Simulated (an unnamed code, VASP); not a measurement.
## EuS in VASP and in the unnamed code

File INCAR:

```
SYSTEM = EuS
ALGO     = Normal         ! electronic algorithm
EDIFF    = 1E-6           ! SCF threshold, eV
ENCUT    = 600            ! plane-wave cutoff, eV
GGA      = PE             ! functional
GGA_COMPAT= .False.      
ISIF     = 2              ! what is computed and relaxed
ISMEAR   = -1             ! smearing method
ISPIN    = 2              ! spin polarisation
LASPH    = .True.         ! aspherical terms in the spheres
LCHARG   = .False.        ! write CHGCAR
LDAU     = .True.         ! DFT+U
LDAUJ    = 0 0          
LDAUL    = 3 -1           ! shell
LDAUPRINT= 1            
LDAUTYPE = 2            
LDAUU    = 3 0            ! U, eV
LMAXMIX  = 6              ! l up to which the mixer works
LORBIT   = 11             ! projections on sites
LREAL    = .False.        ! projectors in reciprocal space
LWAVE    = .False.        ! write WAVECAR
MAGMOM   = 9.1 0          ! initial moments
NBANDS   = 22             ! bands
NELM     = 200            ! most SCF steps
PREC     = Accurate       ! precision mode
SIGMA    = 0.1            ! smearing width, eV
```

File KPOINTS:

```
k-points
0
Gamma
  10 10 10
  0 0 0
```

POSCAR

```
EuS
1.0
    4.2122350000      0.0000000000      0.0000000000
    2.1061175000      3.6479025167      0.0000000000
    2.1061175000      1.2159675056      3.4392754756
Eu S
1 1
Direct
    0.0000000000      0.0000000000      0.0000000000
    0.5000000000      0.5000000000      0.5000000000
```

Input for the unnamed code:

```yaml
crystal:
  lattice:
    a: 4.212235
    b: 4.212235
    c: 4.212235
    alpha: 60.0
    beta: 60.0
    gamma: 60.0
  atoms:
    - { symbol: Eu, position: [0.0, 0.0, 0.0] }
    - { symbol: S, position: [0.5, 0.5, 0.5] }
basis:
  ecutwfc: 470.0
kpoints:
  mp_grid:
    grid: [10, 10, 10]
hamiltonian:
  hubbard:
    - { species: Eu, l: f, u_eff: 3.0 }
magnetization:
  spin_polarized: true
  per_species:
    Eu: 9.1
scf:
  occupations:
    method: fermi_dirac
    width: 0.1
output:
  eigenvalues: true
```

Alike in both runs: task single point; functional PBE; k mesh 10 × 10 × 10; occupations fermi-dirac, width 0.1 eV; collinear spin; Hubbard terms Eu f U = 3.0 eV.

```csv
,VASP,unnamed code
version,VASP 6.6.1,unnamed code
potentials or method,"VASP PAW PBE potentials, release 64 (Eu, S), cutoff 600 eV","plane waves, PAW"
valence electrons in the cell,23,23
```

The unnamed code gave:

```
gap on the k mesh at the Fermi level (eV)                     : none
net moment per atom (μB)                                      : 3.50
size of the moment on the site where the two differ most (μB) : 6.83
```

**Question.** Which values does VASP return?

**Answer.** gap on the k mesh at the Fermi level (eV): none; net moment per atom (μB): 3.50; size of the moment on the site where the two differ most (μB): 6.67.

Site moments also hang on the region over which each program counts them. The programs project onto different local orbitals, so the same U acts differently, and such runs can settle in different states. A gap of «none» marks a metal or a gap that the smearing closes. The unnamed code's warnings: filled band counts differ across k points, given moment on shells, stability check not made.

Neither program's run includes spin-orbit coupling.
